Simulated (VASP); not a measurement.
# CsSmF4 (P4/mmm) in VASP: further runs

The runs below take CsSmF4 through relaxation of cell and atoms, with PBE.

Program: VASP 6.6.1. These are calculated values, not measurements. Logs are shortened: lines on timing, memory, paths and dates and some standing lists are left out, and cuts for length are marked.

**1. The cell of the first run**

The structure is tetragonal, space group P4/mmm (No. 123). Conventional cell: a = 3.998 Å, b = 3.998 Å, c = 7.036 Å, α = 90.00°, β = 90.00°, γ = 90.00°. Within 4.0 Å of Cs (site symmetry 4/mmm) lie 8 F at 2.99 Å and 4 Cs at 4.00 Å. Within 3.1 Å of Sm (site symmetry 4/mmm) lie 8 F at 2.38 Å. Within 3.1 Å of F (site symmetry 2mm) lie 2 Sm at 2.38 Å and 5 F at 2.58 to 2.83 Å and 2 Cs at 2.99 Å.

The cell was generated, and may not be a known phase.

**2. Relaxation of cell and atoms, PBE**

Input file INCAR:

```
PREC = Accurate ; ENCUT = 600
EDIFF = 1E-7 ; ISMEAR = 0
SIGMA = 0.02 ; LREAL = False
LASPH = True ; NELM = 200
ALGO = Normal ; ISIF = 3
LWAVE = False ; LCHARG = False
GGA = PE ; IBRION = 2
NSW = 100 ; EDIFFG = -0.01
GGA_COMPAT = False ; NELMIN = 4
LMAXMIX = 6
```

Input file KPOINTS:

```
Automatic mesh
0
Gamma
  6 6 4
```

Input file POSCAR:

```
CsSmF4
1.0
    3.9975334599      0.0000000000      0.0000000000
    0.0000000000      3.9975334599      0.0000000000
    0.0000000000      0.0000000000      7.0355351913
Cs Sm F
1 1 4
Direct
    0.5000000000      0.5000000000      0.5000000000
    0.0000000000      0.0000000000      0.0000000000
    0.5000000000      0.0000000000      0.8167484654
    0.0000000000      0.5000000000      0.1832515346
    0.5000000000      0.0000000000      0.1832515346
    0.0000000000      0.5000000000      0.8167484654
```

Potentials or basis: VASP PAW PBE potentials, release 64 (Cs_sv, Sm_3, F), 4f in core.

Command:

```sh
$ cat potpaw_PBE.64/Cs_sv/POTCAR potpaw_PBE.64/Sm_3/POTCAR potpaw_PBE.64/F/POTCAR > POTCAR
$ mpirun -np 1 vasp_std > vasp.out
```

OUTCAR:

```text
PREC = Accurate
   ENCUT = 600
   EDIFF = 1E-7
   ISMEAR = 0
   LREAL = False
   LASPH = True
   NELM = 200
   ISIF = 3
   GGA = PE
   IBRION = 2
   NSW = 100
   EDIFFG = -0.01
   NELMIN = 4

 ion  position               nearest neighbor table
   1  0.500  0.500  0.500-
   2  0.000  0.000  0.000-   3 2.38   4 2.38   5 2.38   6 2.38   4 2.38   6 2.38   3 2.38   5 2.38

   3  0.500  0.000  0.817-   2 2.38   2 2.38
   4  0.000  0.500  0.183-   2 2.38   2 2.38
   5  0.500  0.000  0.183-   2 2.38   2 2.38
   6  0.000  0.500  0.817-   2 2.38   2 2.38

  LATTYP: Found a simple tetragonal cell.
 ALAT       =     3.9975334599
 C/A-ratio  =     1.7599690564

  Lattice vectors:

 A1 = (   3.9975334599,   0.0000000000,   0.0000000000)
 A2 = (   0.0000000000,   3.9975334599,   0.0000000000)
 A3 = (   0.0000000000,   0.0000000000,   7.0355351913)

Analysis of symmetry for initial positions (statically):
=====================================================================
 Subroutine PRICEL returns:
 Original cell was already a primitive cell.

 Routine SETGRP: Setting up the symmetry group for a
 simple tetragonal supercell.

 Subroutine GETGRP returns: Found 16 space group operations
 (whereof 16 operations were pure point group operations)
 out of a pool of 16 trial point group operations.

The static configuration has the point symmetry D_4h.

Analysis of symmetry for dynamics (positions and initial velocities):
=====================================================================
 Subroutine PRICEL returns:
 Original cell was already a primitive cell.

 Routine SETGRP: Setting up the symmetry group for a
 simple tetragonal supercell.

 Subroutine GETGRP returns: Found 16 space group operations
 (whereof 16 operations were pure point group operations)
 out of a pool of 16 trial point group operations.

The dynamic configuration has the point symmetry D_4h.

 Subroutine INISYM returns: Found 16 space group operations
 (whereof 16 operations are pure point group operations),
 and found     1 'primitive' translations

----------------------------------------------------------------------------------------

                                     Primitive cell

  volume of cell :     112.4298

  direct lattice vectors                    reciprocal lattice vectors
     3.997533460  0.000000000  0.000000000     0.250154254  0.000000000  0.000000000
     0.000000000  3.997533460  0.000000000     0.000000000  0.250154254  0.000000000
     0.000000000  0.000000000  7.035535191     0.000000000  0.000000000  0.142135598

  length of vectors
     3.997533460  3.997533460  7.035535191     0.250154254  0.250154254  0.142135598

  position of ions in fractional coordinates (direct lattice)
     0.500000000  0.500000000  0.500000000
     0.000000000  0.000000000  0.000000000
     0.500000000  0.000000000  0.816748465
     0.000000000  0.500000000  0.183251535
     0.500000000  0.000000000  0.183251535
     0.000000000  0.500000000  0.816748465

  ion indices of the primitive-cell ions
   primitive index   ion index
                 1           1
                 2           2
                 3           3
                 4           4
                 5           5
                 6           6

----------------------------------------------------------------------------------------

 KPOINTS: Automatic mesh

Automatic generation of k-mesh.
 Grid dimensions read from file:
 generate k-points for:    6    6    4

 Generating k-lattice:

  Cartesian coordinates                     Fractional coordinates (reciprocal lattice)
     0.041692376  0.000000000  0.000000000     0.166666667  0.000000000  0.000000000
     0.000000000  0.041692376  0.000000000     0.000000000  0.166666667  0.000000000
     0.000000000  0.000000000  0.035533899     0.000000000  0.000000000  0.250000000

  Length of vectors
     0.041692376  0.041692376  0.035533899

  Shift w.r.t. Gamma in fractional coordinates (k-lattice)
     0.000000000  0.000000000  0.000000000

 Subroutine IBZKPT returns following result:
 ===========================================

 Found     30 irreducible k-points:

 Following reciprocal coordinates:
            Coordinates               Weight
  0.000000  0.000000  0.000000      1.000000
  0.166667  0.000000  0.000000      4.000000
  0.333333  0.000000  0.000000      4.000000
  0.500000  0.000000  0.000000      2.000000
  0.166667  0.166667  0.000000      4.000000
  0.333333  0.166667  0.000000      8.000000
[... 16 lines left out ...]
  0.333333  0.000000  0.500000      4.000000
  0.500000  0.000000  0.500000      2.000000
 [... further k-points ...]
   k-points           NKPTS =     30   k-points in BZ     NKDIM =     30   number of bands    NBANDS=     28
   number of dos      NEDOS =    301   number of ions     NIONS =      6
   total plane-waves  NPLWV =  57344
   dimension x,y,z NGX =    32 NGY =   32 NGZ =   56
   dimension x,y,z NGXF=    64 NGYF=   64 NGZF=  112
   ions per type =               1   1   4
   NGX,Y,Z   is equivalent  to a cutoff of  13.31, 13.31, 13.23 a.u.
   NGXF,Y,Z  is equivalent  to a cutoff of  26.62, 26.62, 26.47 a.u.
 SYSTEM =  unknown system
   PREC   = accura    normal or accurate (medium, high low for compatibility)
   ISTART =      0    job   : 0-new  1-cont  2-samecut
   ICHARG =      2    charge: 1-file 2-atom 10-const
   ISPIN  =      1    spin polarized calculation?
   LNONCOLLINEAR =      F non collinear calculations
   LSORBIT =      F    spin-orbit coupling
   LASPH  =      T    aspherical Exc in radial PAW
   ENCUT  =  600.0 eV  44.10 Ry    6.64 a.u.   7.98  7.98 14.05*2*pi/ulx,y,z
   NELM   =    200;   NELMIN=  4; NELMDL= -5     # of ELM steps
   EDIFF  = 0.1E-06   stopping-criterion for ELM
   LREAL  =      F    real-space projection
   EDIFFG = -.1E-01   stopping-criterion for IOM
   NSW    =    100    number of steps for IOM
   IBRION =      2    ionic relax: 0-MD 1-quasi-New 2-CG
   NFREE  =      1    steps in history (QN), initial steepest desc. (CG)
   ISIF   =      3    stress and relaxation
   ISYM   =      2    0-nonsym 1-usesym 2-fastsym
   POTIM  = 0.5000    time-step for ionic-motion
   TEBEG  =    0.0;   TEEND  =   0.0 temperature during run
   PSTRESS=    0.0 pullay stress
   NELECT =      48.0000    total number of electrons
   NUPDOWN=      -1.0000    fix difference up-down
   EMIN   =  10.00;   EMAX   =-10.00  energy-range for DOS
   EFERMI =   0.00;   METHOD = LEGACY
   ISMEAR =     0;   SIGMA  =   0.02  broadening in eV -4-tet -1-fermi 0-gaus
   EFERMI_NEDOS =   21; number of points for ismear=-14 and -15
   IALGO  =     38    algorithm
   IMIX   =      4    mixing-type and parameters
     AMIX     =   0.40;   BMIX     =  1.00
     AMIX_MAG =   1.60;   BMIX_MAG =  1.00
  volume/ion in A,a.u.               =      18.74       126.45
  Fermi-wavevector in a.u.,A,eV,Ry     =   1.232712  2.329487 20.675110  1.519578
  Thomas-Fermi vector in A             =   2.367471
   LORBIT       =      0    0 simple, 1 ext, 2 COOP (PROOUT), +10 PAW based schemes
   GGA     = PE    functional components
   LHFCALC =     F    Hartree Fock is set to
   AEXX    =    0.0000 exact exchange contribution
   IVDW    =     0    specifies the selected vdW correction
   LEPSILON=     F    determine dielectric tensor
   LRPA    =     F    only Hartree local field effects (RPA)
 conjugate gradient relaxation of ions
 non-spin polarized calculation
 Gauss-broadening in eV      SIGMA  =   0.02
  energy-cutoff  :      600.00
  volume of cell :      112.43
 maximum number of plane-waves:      3784
 NGX is ok and might be reduce to    32

--------------------------------------- Ionic step        1  -------------------------------------------

 number of electron      47.9999993 magnetization

 Free energy of the ion-electron system (eV)
  ---------------------------------------------------
  ext. energy  EPLUGINS =         0.00000000
  ---------------------------------------------------
  free energy    TOTEN  =       -34.57042356 eV

  energy without entropy =      -34.57042356  energy(sigma->0) =      -34.57042356

------------------------ aborting loop because EDIFF is reached ----------------------------------------

  FORCE on cell =-STRESS in cart. coord.  units (eV):
  Direction    XX          YY          ZZ          XY          YZ          ZX
  --------------------------------------------------------------------------------------
  -------------------------------------------------------------------------------------
  Total        0.2499241      0.2499241      0.3480561      0.0000000      0.0000000      0.0000000
  in kB        3.5615357      3.5615357      4.9599633      0.0000000      0.0000000      0.0000000
  external PRESSURE =       4.0276782 kB  Pullay stress =       0.0000000 kB

 VOLUME and BASIS-vectors are now :
 -----------------------------------------------------------------------------
  energy-cutoff  :      600.00
  volume of cell :      112.43
      direct lattice vectors                 reciprocal lattice vectors
     3.997533460  0.000000000  0.000000000     0.250154254  0.000000000  0.000000000
     0.000000000  3.997533460  0.000000000     0.000000000  0.250154254  0.000000000
     0.000000000  0.000000000  7.035535191     0.000000000  0.000000000  0.142135598
[... 41 lines left out ...]
 POSITION                                       TOTAL-FORCE (eV/Angst)
 -----------------------------------------------------------------------------------
      2.00278      2.00278      3.52761        -0.000000      0.000000     -0.000000
      0.00000      0.00000      0.00000        -0.000000      0.000000     -0.000000
      2.00278      4.00557      5.76010         0.000000      0.000000      0.009547
      0.00000      2.00278      1.29513        -0.000000      0.000000     -0.009547
      2.00278      4.00557      1.29513        -0.000000      0.000000     -0.009547
      0.00000      2.00278      5.76010         0.000000      0.000000      0.009547
 -----------------------------------------------------------------------------------
    total drift:                                0.000000      0.000000      0.000000

  FREE ENERGIE OF THE ION-ELECTRON SYSTEM (eV)
  ---------------------------------------------------
  free  energy   TOTEN  =       -34.5712977328 eV

  energy  without entropy=      -34.5712977328  energy(sigma->0) =      -34.57129773

--------------------------------------- Ionic step        3  -------------------------------------------

 number of electron      47.9999998 magnetization

 Free energy of the ion-electron system (eV)
  ---------------------------------------------------
  ext. energy  EPLUGINS =         0.00000000
  ---------------------------------------------------
  free energy    TOTEN  =       -34.57136453 eV

  energy without entropy =      -34.57136453  energy(sigma->0) =      -34.57136453

 E-fermi :  -1.3383     XC(G=0):  -8.9795

 val. band max:       -1.4306615462   @ k =   0.5000   0.5000   0.0000
 cond. band min:       4.2952693849   @ k =   0.0000   0.0000   0.0000
 fundamental gap:      5.7259309311
 Fermi energy:        -1.3382754392

 k-point     1 :       0.0000    0.0000    0.0000
  band No.  band energies     occupation
      1     -39.0003      2.00000
      2     -21.8040      2.00000
      3     -21.4917      2.00000
      4     -21.1417      2.00000
      5     -20.8533      2.00000
      6     -19.3338      2.00000
[... 20 lines left out ...]
     27       6.2626      0.00000
[... 691 lines left out ...]
      6     -19.2683      2.00000
[... 20 lines left out ...]
     27       6.3675      0.00000
     28       7.2977      0.00000

 [... further k-points ...]

------------------------ aborting loop because EDIFF is reached ----------------------------------------

  FORCE on cell =-STRESS in cart. coord.  units (eV):
  Direction    XX          YY          ZZ          XY          YZ          ZX
  --------------------------------------------------------------------------------------
  -------------------------------------------------------------------------------------
  Total       -0.0049945     -0.0049945      0.0012885      0.0000000      0.0000000      0.0000000
  in kB       -0.0707926     -0.0707926      0.0182630      0.0000000      0.0000000      0.0000000
  external PRESSURE =      -0.0411074 kB  Pullay stress =       0.0000000 kB

 VOLUME and BASIS-vectors are now :
 -----------------------------------------------------------------------------
  energy-cutoff  :      600.00
  volume of cell :      113.04
      direct lattice vectors                 reciprocal lattice vectors
     4.003872800  0.000000000  0.000000000     0.249758184  0.000000000 -0.000000000
     0.000000000  4.003872800  0.000000000     0.000000000  0.249758184  0.000000000
     0.000000000  0.000000000  7.051073016    -0.000000000  0.000000000  0.141822386

 POSITION                                       TOTAL-FORCE (eV/Angst)
 -----------------------------------------------------------------------------------
      2.00194      2.00194      3.52554         0.000000      0.000000     -0.000000
      0.00000      0.00000      0.00000         0.000000      0.000000     -0.000000
      2.00194      0.00000      5.75718        -0.000000      0.000000     -0.002077
      0.00000      2.00194      1.29389         0.000000     -0.000000      0.002077
      2.00194      0.00000      1.29389         0.000000      0.000000      0.002077
      4.00387      2.00194      5.75718        -0.000000     -0.000000     -0.002077
 -----------------------------------------------------------------------------------
    total drift:                                0.000000      0.000000     -0.000000

  FREE ENERGIE OF THE ION-ELECTRON SYSTEM (eV)
  ---------------------------------------------------
  free  energy   TOTEN  =       -34.5713645265 eV

  energy  without entropy=      -34.5713645265  energy(sigma->0) =      -34.57136453

 reached required accuracy - stopping structural energy minimisation
```

It took 1.9 min on 1 thread of AMD EPYC 9R45 (Zen 5), shared host; peak memory 0.26 GiB.

Results:

```yaml
Free_energy: -34.5714 eV
Relaxed_volume: 18.84 Å³/atom
Relaxed_cell: a = 4.004 Å, b = 4.004 Å, c = 7.051 Å, α = 90.00°, β = 90.00°, γ = 90.00°
Space_group_after_relaxing_to_0.1_Å: P4/mmm (No. 123)
Energy_gained_by_relaxing: 0.2 meV/atom
Ionic_steps: 3
Pressure_after_relaxing: 0.0 GPa
Band_gap_on_the_k_mesh: 5.73 eV (least direct gap 5.86 eV)
```

Forces in eV/Å, atoms in the order of the input:
```
Cs   0.000  0.000  0.000
Sm   0.000  0.000  0.000
F    0.000  0.000 -0.002
F    0.000  0.000  0.002
F    0.000  0.000  0.002
F    0.000  0.000 -0.002
```

The path:
| step | energy change (eV) | largest force (eV/Å) | pressure (GPa) | volume (Å³) |
| --- | --- | --- | --- | --- |
| 1 | 0.0000 | 0.0465 | 0.40 | 112.43 |
| 2 | -0.0009 | 0.0095 | -0.11 | 113.20 |
| 3 | -0.0009 | 0.0021 | 0.00 | 113.04 |

Final structure:
```
CELL_PARAMETERS angstrom
4.00387 0.00000 0.00000
0.00000 4.00387 0.00000
0.00000 0.00000 7.05107
ATOMIC_POSITIONS crystal
Cs 0.50000 0.50000 0.50000
Sm 0.00000 0.00000 0.00000
F 0.50000 0.00000 0.81650
F 0.00000 0.50000 0.18350
F 0.50000 0.00000 0.18350
F 0.00000 0.50000 0.81650
```

Caveat: spin-orbit coupling is left out, which moves the levels of the heavy elements; the 4f electrons are frozen in the core, so they carry no moment and show no levels. A k mesh can miss the band edges.

**3. Relaxation of cell and atoms, PBE**

This run uses another cell than the first one, of 18.79 Å³/atom.

Input file INCAR:

```
SYSTEM = CsSmF4
PREC = Accurate
ENCUT = 600
EDIFF = 1E-7
ISMEAR = 0
SIGMA = 0.01
LREAL = .FALSE.
LASPH = .TRUE.
NELM = 200
ALGO = Normal
ISIF = 3
LWAVE = .FALSE.
LCHARG = .FALSE.
GGA = PE
IBRION = 2
NSW = 80
EDIFFG = -0.001
GGA_COMPAT = .FALSE.
NELMIN = 4
LMAXMIX = 6
```

Input file KPOINTS:

```
Automatic mesh
0
G
  6 6 4
  0 0 0
```

Input file POSCAR:

```
CsSmF4
1.0
    3.9969566332      0.0000000000      0.0000000000
    0.0000000000      3.9969566332      0.0000000000
    0.0000000000      0.0000000000      7.0557451304
Cs Sm F
1 1 4
Direct
    0.5000000000      0.5000000000      0.5000000000
    0.0000000000      0.0000000000      0.0000000000
    0.5000000000      0.0000000000      0.8171385513
    0.0000000000      0.5000000000      0.1828614487
    0.5000000000      0.0000000000      0.1828614487
    0.0000000000      0.5000000000      0.8171385513
```

Potentials or basis: VASP PAW PBE potentials, release 64 (Cs_sv, Sm_3, F), 4f in core.

Command:

```sh
$ cat potpaw_PBE.64/Cs_sv/POTCAR potpaw_PBE.64/Sm_3/POTCAR potpaw_PBE.64/F/POTCAR > POTCAR
$ mpirun -np 1 vasp_std > vasp.out
```

Run time: 4.3 min. Hardware: 1 thread of AMD EPYC 9R45 (Zen 5), shared host; peak memory 0.27 GiB.

The run converged. Its results:

| Item | Value |
| --- | --- |
| Free energy | -34.5719 eV |
| Relaxed volume | 18.83 Å³/atom |
| Relaxed cell | a = 4.004 Å, b = 4.004 Å, c = 7.050 Å, α = 90.00°, β = 90.00°, γ = 90.00° |
| Space group after relaxing (to 0.1 Å) | P4/mmm (No. 123) |
| Energy gained by relaxing | 0.1 meV/atom |
| Ionic steps | 9 |
| Pressure after relaxing | 0.0 GPa |
| Band gap on the k mesh | 5.73 eV (least direct gap 5.86 eV) |

The path:
```
step  energy change (eV)  largest force (eV/Å)  pressure (GPa)  volume (Å³)
   1              0.0000                0.0530            0.29       112.72
   2             -0.0006                0.0062           -0.10       113.27
   3             -0.0007                0.0128           -0.04       113.19
   4             -0.0007                0.0096           -0.03       113.14
   5             -0.0008                0.0013           -0.01       113.02
   6             -0.0008                0.0015            0.00       113.02
   7             -0.0008                0.0054           -0.02       113.08
   8             -0.0008                0.0017           -0.01       113.02
   9             -0.0008                0.0005            0.00       113.01
```

Final structure:
```
Cs Sm F
1.0
     4.00361    0.00000    0.00000
     0.00000    4.00361    0.00000
     0.00000    0.00000    7.05036
Cs Sm F
1 1 4
Cartesian
  2.0018 2.0018 3.5252
  0.0000 0.0000 0.0000
  2.0018 0.0000 5.7563
  0.0000 2.0018 1.2940
  2.0018 0.0000 1.2940
  0.0000 2.0018 5.7563
```

Levels at points of the mesh, in eV from the valence-band top:
| k point | band 21 | band 22 | band 23 | band 24 | band 25 | band 26 | band 27 | band 28 |
| --- | --- | --- | --- | --- | --- | --- | --- | --- |
| (0.00, 0.00, 0.00) | -0.50 | -0.48 | -0.48 | -0.39 | 5.73 | 7.18 | 7.70 | 7.74 |
| (0.50, 0.00, 0.00) | -0.95 | -0.87 | -0.63 | -0.33 | 6.94 | 7.81 | 7.89 | 8.92 |
| (0.50, 0.50, 0.00) | -0.92 | -0.73 | -0.17 | 0.00 | 5.86 | 7.20 | 8.19 | 8.25 |
| (0.00, 0.00, 0.50) | -0.53 | -0.53 | -0.38 | -0.38 | 6.16 | 7.04 | 7.75 | 8.03 |
| (0.50, 0.00, 0.50) | -0.87 | -0.81 | -0.69 | -0.36 | 7.03 | 7.79 | 7.80 | 8.73 |
| (0.50, 0.50, 0.50) | -0.54 | -0.54 | -0.16 | -0.01 | 6.18 | 7.25 | 7.38 | 8.56 |

Caveat: spin-orbit coupling is left out, which moves the levels of the heavy elements; the 4f electrons are frozen in the core, so they carry no moment and show no levels. Spin polarisation is off, so any magnetic state and its effect on volume and gap are missing.
